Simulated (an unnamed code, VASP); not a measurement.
# One calculation of KZn3, two programs

```xyz
8
Lattice="5.1016 0.0000 0.0000 0.0000 5.1016 0.0000 0.0000 0.0000 5.1016" Properties=species:S:1:pos:R:3 pbc="T T T"
K     0.0000    0.0000    0.0000
K     2.5508    2.5508    2.5508
Zn    1.2754    0.0000    2.5508
Zn    2.5508    3.8262    0.0000
Zn    3.8262    0.0000    2.5508
Zn    2.5508    1.2754    0.0000
Zn    0.0000    2.5508    3.8262
Zn    0.0000    2.5508    1.2754
```

Alike in both runs: task single point; functional HSE06; k mesh 2 × 2 × 2; occupations fermi-dirac, width 0.0695 eV; no spin polarisation.

```csv
,VASP,unnamed code
version,VASP 6.6.1,unnamed code
potentials or method,"VASP PAW PBE potentials, release 64 (K_sv, Zn), cutoff 400 eV",PAW plane waves
valence electrons in the cell,90,90
```

```csv
,VASP,unnamed code,unnamed code less VASP
pressure (GPa),17.2,17.5,+0.31
```

The unnamed code's warnings: filled band counts differ across k points, stress exchange threshold loose, stress scf threshold loose.

The k mesh is coarse, so the values compare programs but aren't converged.
